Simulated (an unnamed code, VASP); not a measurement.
**Bi in VASP and in the unnamed code**

```xyz
1
Lattice="-1.9398 1.9398 1.9398 1.9398 -1.9398 1.9398 1.9398 1.9398 -1.9398" Properties=species:S:1:pos:R:3 pbc="T T T"
Bi    0.0000    0.0000    0.0000
```

Alike in both runs: task single point; functional r2SCAN; k mesh 16 × 16 × 16; occupations gaussian, width 0.1 eV; no spin polarisation.

|  | VASP | unnamed code |
| --- | --- | --- |
| version | VASP 6.6.1 | unnamed code |
| potentials or method | VASP PAW PBE potentials, release 64 (Bi_d) | scalar-relativistic, plane waves, PAW |
| plane-wave cutoff (eV) | 520 | 500 |
| valence electrons in the cell | 15 | 15 |

|  | VASP | unnamed code | unnamed code less VASP |
| --- | --- | --- | --- |
| gap on the k mesh at the Fermi level (eV) | none | none | - |
| pressure (GPa) | 4.0 | 4.0 | +0.01 |

VASP's potentials were made for PBE, not for r2SCAN. A gap of «none» marks a metal or a gap that the smearing closes.

Neither program's run includes spin-orbit coupling.

How long it took:

- unnamed code: 6.6 s of wall time on 1 thread of an Intel Xeon Platinum 8259CL (Skylake/Cascade Lake), started by `dft run input.yaml --threads 1 --pin off --max-ram 2560MiB --backend cpu --events-out ev --progress --plain --runs-dir out`.

Each run was timed once on a shared host, so it is rough. A run may also have computed things that aren't shown. The unnamed code was a development build. These times show the scale of the cost.
